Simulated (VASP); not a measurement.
Crystal: KF.

```
CELL_PARAMETERS angstrom
3.25895 0.00000 0.00000
0.00000 3.25895 0.00000
0.00000 0.00000 3.25895
ATOMIC_POSITIONS crystal
K 0.00000 0.00000 0.00000
F 0.50000 0.50000 0.50000
```

Base run:

* Program: VASP 6.6.1
* Functional: b88 exchange, pbe correlation
* Potentials or basis: VASP PAW PBE potentials, release 64 (K_sv, F)
* Cutoff: 600 eV
* k mesh: 8 × 8 × 8
* Occupations: methfessel-paxton, width 0.1 eV
* Spin: no spin polarisation

Its results: band gap on the k mesh 6.40 eV (least direct gap 6.45 eV); pressure 0.6 GPa.

The run is repeated on the same cell with these changes: functional from b88 exchange, pbe correlation to PBE; dispersion from none to D3(BJ). What comes out?

Band gap on the k mesh 6.26 eV (least direct gap 6.31 eV); pressure -1.6 GPa.

Several settings changed at once.

Caveats: the PAW data sets were made with another functional, which shifts forces and pressure a little (at least some runs); three body term missing (at least some runs).

A k mesh can miss the band edges.

Run times: of two timed runs behind this (inputs of 2 atoms), the shorter took 13 s of wall time and the longer 20 s, on one MPI rank of AMD EPYC 7R13 (Zen 3) or Intel Xeon Platinum 8488C (Sapphire Rapids). Among them: PBE+D3(BJ) single point, 20 s. The hosts were shared with other jobs, which can slow a run.
